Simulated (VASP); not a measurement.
# H (P6_3/mmc) in VASP: single point with PBE

Aim: the single point of H with PBE.

All numbers are computed with VASP 6.6.1; they aren't measurements. Logs are shortened: lines on timing, memory, paths and dates and some standing lists are left out, and cuts for length are marked.

## (1) The cell of the first run

The structure is hexagonal, space group P6_3/mmc (No. 194). The conventional cell has a = 6.234 Å, b = 6.234 Å, c = 4.148 Å, α = 90.00°, β = 90.00°, γ = 120.00°. H (site symmetry -6m2) has 8 H at 4.15 Å within 5.4 Å.

## (2) Single point, PBE, collinear spin (69.82 Å³/atom)

File INCAR:

```
SYSTEM = H
PREC = Accurate
ENCUT = 520
EDIFF = 1E-7
ISMEAR = 0
SIGMA = 0.05
LREAL = .False.
LASPH = .True.
NELM = 150
ALGO = Normal
ISIF = 2
LWAVE = .False.
LCHARG = .False.
ISPIN = 2
MAGMOM = 1.05 1.05
LORBIT = 11
GGA = PE
NBANDS = 12
```

File KPOINTS:

```
Automatic mesh
0
Gamma
  6 6 6
  0 0 0
```

File POSCAR:

```
H
1.0
    6.2344892059      0.0000000000      0.0000000000
   -3.1172446029      5.3992260319      0.0000000000
    0.0000000000      0.0000000000      4.1484291176
H
2
Direct
    0.3333333333      0.6666666667      0.2500000000
    0.6666666667      0.3333333333      0.7500000000
```

Potentials or basis: VASP PAW PBE potentials, release 64 (H).

On the command line:

```console
> cat potpaw_PBE.64/H/POTCAR > POTCAR
> mpirun -np 1 vasp_std > vasp.out
```

OUTCAR:

```text
SYSTEM = H
   PREC = Accurate
   ENCUT = 520
   EDIFF = 1E-7
   ISMEAR = 0
   LREAL = .False.
   LASPH = .True.
   NELM = 150
   ISIF = 2
   ISPIN = 2
   LORBIT = 11
   GGA = PE

 ion  position               nearest neighbor table
   1  0.333  0.667  0.250-
   2  0.667  0.333  0.750-

  LATTYP: Found a hexagonal cell.
 ALAT       =     6.2344892059
 C/A-ratio  =     0.6654000000

  Lattice vectors:

 A1 = (   6.2344892059,   0.0000000000,   0.0000000000)
 A2 = (  -3.1172446029,   5.3992260319,   0.0000000000)
 A3 = (   0.0000000000,   0.0000000000,   4.1484291176)

Analysis of symmetry for initial positions (statically):
=====================================================================
 Subroutine PRICEL returns:
 Original cell was already a primitive cell.

 Routine SETGRP: Setting up the symmetry group for a
 hexagonal supercell.

 Subroutine GETGRP returns: Found 24 space group operations
 (whereof 12 operations were pure point group operations)
 out of a pool of 24 trial point group operations.

The static configuration has the point symmetry D_3d.
 The point group associated with its full space group is D_6h.

Analysis of symmetry for dynamics (positions and initial velocities):
=====================================================================
 Subroutine PRICEL returns:
 Original cell was already a primitive cell.

 Routine SETGRP: Setting up the symmetry group for a
 hexagonal supercell.

 Subroutine GETGRP returns: Found 24 space group operations
 (whereof 12 operations were pure point group operations)
 out of a pool of 24 trial point group operations.

The dynamic configuration has the point symmetry D_3d.
 The point group associated with its full space group is D_6h.

Analysis of structural, dynamic, and magnetic symmetry:
=====================================================================
 Subroutine PRICEL returns:
 Original cell was already a primitive cell.

 Routine SETGRP: Setting up the symmetry group for a
 hexagonal supercell.

 Subroutine GETGRP returns: Found 24 space group operations
 (whereof 12 operations were pure point group operations)
 out of a pool of 24 trial point group operations.

The overall configuration has the point symmetry D_3d.
 The point group associated with its full space group is D_6h.

 Subroutine INISYM returns: Found 24 space group operations
 (whereof 12 operations are pure point group operations),
 and found     1 'primitive' translations

----------------------------------------------------------------------------------------

                                     Primitive cell

  volume of cell :     139.6420

  direct lattice vectors                    reciprocal lattice vectors
     6.234489206  0.000000000  0.000000000     0.160398064  0.092605866  0.000000000
    -3.117244603  5.399226032  0.000000000     0.000000000  0.185211731  0.000000000
     0.000000000  0.000000000  4.148429118     0.000000000  0.000000000  0.241055101

  length of vectors
     6.234489206  6.234489206  4.148429118     0.185211731  0.185211731  0.241055101

  position of ions in fractional coordinates (direct lattice)
     0.333333333  0.666666667  0.250000000
     0.666666667  0.333333333  0.750000000

  ion indices of the primitive-cell ions
   primitive index   ion index
                 1           1
                 2           2

----------------------------------------------------------------------------------------

 KPOINTS: Automatic mesh

Automatic generation of k-mesh.
 Grid dimensions read from file:
 generate k-points for:    6    6    6

 Generating k-lattice:

  Cartesian coordinates                     Fractional coordinates (reciprocal lattice)
     0.026733011  0.015434311  0.000000000     0.166666667  0.000000000  0.000000000
     0.000000000  0.030868622  0.000000000     0.000000000  0.166666667  0.000000000
     0.000000000  0.000000000  0.040175850     0.000000000  0.000000000  0.166666667

  Length of vectors
     0.030868622  0.030868622  0.040175850

  Shift w.r.t. Gamma in fractional coordinates (k-lattice)
     0.000000000  0.000000000  0.000000000

 Subroutine IBZKPT returns following result:
 ===========================================

 Found     28 irreducible k-points:

 Following reciprocal coordinates:
            Coordinates               Weight
  0.000000  0.000000  0.000000      1.000000
  0.166667  0.000000  0.000000      6.000000
  0.333333  0.000000  0.000000      6.000000
  0.500000  0.000000  0.000000      3.000000
  0.166667  0.166667  0.000000      6.000000
  0.333333  0.166667  0.000000     12.000000
[... 16 lines left out ...]
  0.166667  0.000000  0.500000      6.000000
  0.333333  0.000000  0.500000      6.000000
 [... further k-points ...]
   k-points           NKPTS =     28   k-points in BZ     NKDIM =     28   number of bands    NBANDS=     12
   number of dos      NEDOS =    301   number of ions     NIONS =      2
   total plane-waves  NPLWV =  73728
   dimension x,y,z NGX =    48 NGY =   48 NGZ =   32
   dimension x,y,z NGXF=    96 NGYF=   96 NGZF=   64
   ions per type =               2
   NGX,Y,Z   is equivalent  to a cutoff of  12.80, 12.80, 12.82 a.u.
   NGXF,Y,Z  is equivalent  to a cutoff of  25.60, 25.60, 25.65 a.u.
 SYSTEM =  H
   PREC   = accura    normal or accurate (medium, high low for compatibility)
   ISTART =      0    job   : 0-new  1-cont  2-samecut
   ICHARG =      2    charge: 1-file 2-atom 10-const
   ISPIN  =      2    spin polarized calculation?
   LNONCOLLINEAR =      F non collinear calculations
   LSORBIT =      F    spin-orbit coupling
   LASPH  =      T    aspherical Exc in radial PAW
   ENCUT  =  520.0 eV  38.22 Ry    6.18 a.u.  11.59 11.59  7.71*2*pi/ulx,y,z
   NELM   =    150;   NELMIN=  2; NELMDL= -5     # of ELM steps
   EDIFF  = 0.1E-06   stopping-criterion for ELM
   LREAL  =      F    real-space projection
   EDIFFG = 0.1E-05   stopping-criterion for IOM
   NSW    =      0    number of steps for IOM
   IBRION =     -1    ionic relax: 0-MD 1-quasi-New 2-CG
   NFREE  =      0    steps in history (QN), initial steepest desc. (CG)
   ISIF   =      2    stress and relaxation
   ISYM   =      2    0-nonsym 1-usesym 2-fastsym
   POTIM  = 0.5000    time-step for ionic-motion
   TEBEG  =    0.0;   TEEND  =   0.0 temperature during run
   PSTRESS=    0.0 pullay stress
   NELECT =       2.0000    total number of electrons
   NUPDOWN=      -1.0000    fix difference up-down
   EMIN   =  10.00;   EMAX   =-10.00  energy-range for DOS
   EFERMI =   0.00;   METHOD = LEGACY
   ISMEAR =     0;   SIGMA  =   0.05  broadening in eV -4-tet -1-fermi 0-gaus
   EFERMI_NEDOS =   21; number of points for ismear=-14 and -15
   IALGO  =     38    algorithm
   IMIX   =      4    mixing-type and parameters
     AMIX     =   0.40;   BMIX     =  1.00
     AMIX_MAG =   1.60;   BMIX_MAG =  1.00
  volume/ion in A,a.u.               =      69.82       471.18
  Fermi-wavevector in a.u.,A,eV,Ry     =   0.397569  0.751297  2.150555  0.158061
  Thomas-Fermi vector in A             =   1.344498
   LORBIT       =     11    0 simple, 1 ext, 2 COOP (PROOUT), +10 PAW based schemes
   GGA     = PE    functional components
   LHFCALC =     F    Hartree Fock is set to
   AEXX    =    0.0000 exact exchange contribution
   IVDW    =     0    specifies the selected vdW correction
   LEPSILON=     F    determine dielectric tensor
   LRPA    =     F    only Hartree local field effects (RPA)
 spin polarized calculation
 Gauss-broadening in eV      SIGMA  =   0.05
  energy-cutoff  :      520.00
  volume of cell :      139.64
 maximum number of plane-waves:      3789
 NGX is ok and might be reduce to    48

 number of electron       2.0000002 magnetization       2.0000002

 Free energy of the ion-electron system (eV)
  ---------------------------------------------------
  ext. energy  EPLUGINS =         0.00000000
  ---------------------------------------------------
  free energy    TOTEN  =        -2.24183484 eV

  energy without entropy =       -2.24183484  energy(sigma->0) =       -2.24183484

 E-fermi :  -6.7685     XC(G=0):   0.0804

 val. band max:       -7.0297341720   @ k =   0.0000   0.0000   0.1667
 cond. band min:      -0.2186445492   @ k =   0.3333   0.3333   0.0000
 fundamental gap:      6.8110896228
 Fermi energy:        -6.7684836684

 spin component 1

 k-point     1 :       0.0000    0.0000    0.0000
  band No.  band energies     occupation
      1      -7.6397      1.00000
      2      -7.0402      1.00000
      3       0.4306      0.00000
      4       2.0206      0.00000
      5       2.0206      0.00000
      6       2.8689      0.00000
      7       2.8689      0.00000
      8       5.2072      0.00000
      9       5.3169      0.00000
     10       5.3984      0.00000
     11       8.1992      0.00000
     12       9.7432      0.00000
[... 331 lines left out ...]
 k-point    24 :       0.3333    0.0000    0.5000
  band No.  band energies     occupation
      1      -7.1360      1.00000
      2      -7.1360      1.00000
      3       0.8785      0.00000
      4       0.8785      0.00000
      5       2.9468      0.00000
      6       2.9468      0.00000
      7       3.3579      0.00000
      8       3.3579      0.00000
      9       5.2810      0.00000
     10       5.2810      0.00000
     11       7.0744      0.00000
     12       7.0744      0.00000

 [... further k-points ...]

 spin component 2

 k-point     1 :       0.0000    0.0000    0.0000
  band No.  band energies     occupation
      1       1.9645      0.00000
      2       6.3473      0.00000
      3       6.3476      0.00000
      4       7.6522      0.00000
      5       7.8410      0.00000
      6       7.8410      0.00000
      7       9.3980      0.00000
      8      10.6390      0.00000
      9      11.5268      0.00000
     10      15.0201      0.00000
     11      15.0952      0.00000
     12      15.1494      0.00000
[... 331 lines left out ...]
 k-point    24 :       0.3333    0.0000    0.5000
  band No.  band energies     occupation
      1       4.5099      0.00000
      2       4.5099      0.00000
      3       6.7022      0.00000
      4       6.7022      0.00000
      5       7.9465      0.00000
      6       7.9465      0.00000
      7       9.4757      0.00000
      8       9.4757      0.00000
      9      11.7229      0.00000
     10      11.7229      0.00000
     11      12.2317      0.00000
     12      12.2317      0.00000

 [... further k-points ...]
[... 5 lines left out ...]
  --------------------------------------------------------------------------------------
  -------------------------------------------------------------------------------------
  Total       -0.0143417     -0.0143417     -0.0076922     -0.0000000      0.0000000      0.0000000
  in kB       -0.1645491     -0.1645491     -0.0882562     -0.0000000      0.0000000      0.0000000
  external PRESSURE =      -0.1391182 kB  Pullay stress =       0.0000000 kB

 VOLUME and BASIS-vectors are now :
 -----------------------------------------------------------------------------
  energy-cutoff  :      520.00
  volume of cell :      139.64
      direct lattice vectors                 reciprocal lattice vectors
     6.234489206  0.000000000  0.000000000     0.160398064  0.092605866  0.000000000
    -3.117244603  5.399226032  0.000000000     0.000000000  0.185211731  0.000000000
     0.000000000  0.000000000  4.148429118     0.000000000  0.000000000  0.241055101

 POSITION                                       TOTAL-FORCE (eV/Angst)
 -----------------------------------------------------------------------------------
     -0.00000      3.59948      1.03711         0.000000     -0.000000     -0.000000
      3.11724      1.79974      3.11132        -0.000000      0.000000      0.000000
 -----------------------------------------------------------------------------------
    total drift:                               -0.000000      0.000000     -0.000000

  FREE ENERGIE OF THE ION-ELECTRON SYSTEM (eV)
  ---------------------------------------------------
  free  energy   TOTEN  =        -2.2418348363 eV

  energy  without entropy=       -2.2418348363  energy(sigma->0) =       -2.24183484

 total charge

# of ion       s       p       d       tot
------------------------------------------
    1        0.380   0.000   0.000   0.380
    2        0.380   0.000   0.000   0.380
--------------------------------------------------
tot          0.760   0.000   0.000   0.760

 magnetization (x)

# of ion       s       p       d       tot
------------------------------------------
    1        0.380   0.000   0.000   0.380
    2        0.380   0.000   0.000   0.380
--------------------------------------------------
tot          0.760   0.000   0.000   0.760
```

Run time: 1.9 min. Hardware: 1 thread of Intel Xeon Platinum 8259CL at 2.50GHz (Skylake/Cascade Lake), shared host; peak memory 0.32 GiB.

What came out:

- Free energy: -2.2418 eV
- Pressure: 0.0 GPa
- Band gap on the k mesh: 6.81 eV (least direct gap 7.12 eV)
- Net moment: 2.00 μB per cell
- Site moments: H +0.38 μB
- Valence electrons inside the program's atomic spheres: H 0.38

Levels at points of the mesh, in eV from the valence-band top:
Spin up:
| k point | band 1 | band 2 | band 3 | band 4 | band 5 | band 6 | band 7 |
| --- | --- | --- | --- | --- | --- | --- | --- |
| (0.00, 0.00, 0.00) | -0.61 | -0.01 | 7.46 | 9.05 | 9.05 | 9.90 | 9.90 |
| (0.50, 0.00, 0.00) | -0.41 | -0.21 | 6.94 | 8.16 | 8.62 | 10.88 | 12.83 |
| (0.00, 0.00, 0.50) | -0.12 | -0.12 | 7.95 | 7.95 | 10.97 | 10.97 | 10.97 |
| (0.50, 0.00, 0.50) | -0.10 | -0.10 | 7.91 | 7.91 | 9.71 | 9.71 | 10.27 |
Spin down:
| k point | band 1 | band 2 | band 3 |
| --- | --- | --- | --- |
| (0.00, 0.00, 0.00) | 8.99 | 13.38 | 13.38 |
| (0.50, 0.00, 0.00) | 9.58 | 11.21 | 12.69 |
| (0.00, 0.00, 0.50) | 11.15 | 11.15 | 15.53 |
| (0.50, 0.00, 0.50) | 11.75 | 11.75 | 13.28 |

Caveat: the nearest neighbours stand farther apart than a usual bond. A k mesh can miss the band edges.
